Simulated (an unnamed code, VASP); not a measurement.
Pd: VASP beside the unnamed code

```xyz
1
Lattice="-1.5552 1.5552 1.5552 1.5552 -1.5552 1.5552 1.5552 1.5552 -1.5552" Properties=species:S:1:pos:R:3 pbc="T T T"
Pd    0.0000    0.0000    0.0000
```

Alike in both runs: task single point; functional r2SCAN; k mesh 16 × 16 × 16; occupations fermi-dirac, width 0.05 eV; collinear spin.

|  | VASP | unnamed code |
| --- | --- | --- |
| version | VASP 6.6.1 | unnamed code |
| potentials or method | VASP PAW PBE potentials, release 64 (Pd) | plane waves (500 eV) with PAW, scalar-relativistic |
| plane-wave cutoff (eV) | 520 | 500 |
| valence electrons in the cell | 10 | 18 |

|  | VASP | unnamed code | unnamed code less VASP |
| --- | --- | --- | --- |
| pressure (GPa) | 0.6 | 0.0 | -0.64 |
| net moment per atom (μB) | 0.00 | 0.00 | 0.000 |

VASP's potentials were made for PBE, not for r2SCAN. With one functional, cell and mesh, what is left measures potentials, basis and numerics. VASP's potentials hold 10 valence electrons a cell and the unnamed code's 18, so a difference there can come from the potentials and not from the codes. The unnamed code's warnings: seeded moment not kept, stability check not made.

Time and hardware:

|  | VASP | unnamed code |
| --- | --- | --- |
| wall time | not given | 48 s |
| run on | 1 core | 1 thread |
| processor | AMD EPYC 9R45 (Zen 5) | Intel Xeon Platinum 8259CL (Skylake/Cascade Lake) |
| launch command | `mpirun -np 1 vasp_std > vasp.out` | `dft run input.yaml --threads 1 --pin off --max-ram 3584MiB --backend cpu --events-out ev --progress --plain --runs-dir out` |

Each run was timed once on a shared host, so it is rough. A run may also have computed things that aren't shown. The unnamed code was a development build. These times show the scale of the cost.
